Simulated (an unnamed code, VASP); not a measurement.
**Two plane-wave programs on CaHfO**

Contents of INCAR:

```
  PREC = Accurate
  ENCUT = 600
  EDIFF = 1E-7
  ISMEAR = 0
  SIGMA = 0.1
  LREAL = False
  LASPH = True
  NELM = 60
  ALGO = Normal
  ISIF = 3
  LWAVE = False
  LCHARG = False
  GGA = PE
  IBRION = 2
  NSW = 90
  EDIFFG = -0.04
```

File KPOINTS:

```
regular mesh
0
Gamma
  4 4 6
```

File POSCAR:

```
CaHfO
1.0
    3.9957377300      0.0000000000      0.0000000000
    0.0000000000      3.9957377300      0.0000000000
    0.0000000000      0.0000000000      3.4048790700
Ca Hf O
1 1 1
Direct
    0.0000000000      0.0000000000      0.0000000000
    0.5000000000      0.5000000000      0.5000000000
    0.5000000000      0.5000000000      0.0000000000
```

Input for the unnamed code:

```yaml
crystal:
  lattice:
    - [3.99573773, 0.0, 0.0]
    - [0.0, 3.99573773, 0.0]
    - [0.0, 0.0, 3.40487907]
  atoms:
    - { symbol: Ca, position: [0.0, 0.0, 0.0] }
    - { symbol: Hf, position: [0.5, 0.5, 0.5] }
    - { symbol: O, position: [0.5, 0.5, 0.0] }
basis:
  ecutwfc: 420
kpoints:
  mp_grid: { grid: [4, 4, 6] }
hamiltonian:
  xc: pbe
scf:
  occupations: { method: gaussian, width: 0.1 }
  lower_state_search: "off"
output:
  forces: true
  stress: true
  eigenvalues: true
relax:
  adjacent_minimum: "off"
  f_tol: 0.04
  max_steps: 70
  cell: { stress_tol: 0.4 }
```

Alike in both runs: task relaxation of cell and atoms; functional PBE; k mesh 4 × 4 × 6; occupations gaussian, width 0.1 eV; no spin polarisation.

```csv
,VASP,unnamed code
version,VASP 6.6.1,unnamed code
potentials or method,"VASP PAW PBE potentials, release 64 (Ca_sv, Hf_pv, O)","scalar-relativistic, plane waves, PAW"
plane-wave cutoff (eV),600,420
valence electrons in the cell,26,42
```

VASP gave:

```
gap on the k mesh at the Fermi level, each at its own relaxed structure (eV)  : none
relaxed volume (Å³/atom)                                                      : 18.12
relaxed length of the cell vector where the two differ most in proportion (Å) : 4.226
```

Task: Estimate the unnamed code's values.

Result: gap on the k mesh at the Fermi level, each at its own relaxed structure (eV): none; relaxed volume (Å³/atom): 18.12; relaxed length of the cell vector where the two differ most in proportion (Å): 4.253.

A gap of «none» marks a metal or a gap that the smearing closes. VASP's potentials hold 26 valence electrons a cell and the unnamed code's 42, so a difference there can come from the potentials and not from the codes.

The k mesh is coarse, so the values compare programs but aren't converged. Neither program's run includes spin-orbit coupling.

Cost of the runs:

- unnamed code: 17 s of wall time on 1 thread of an Intel Xeon 6975P-C (Granite Rapids), started by `dft run input.yaml --threads 1 --pin off --max-ram 2560MiB --backend cpu --events-out ev --progress --plain --runs-dir out`.

Each run was timed once on a shared host, so it is rough. The unnamed code's time covers its whole relaxation, of 12 steps. The unnamed code was a development build.
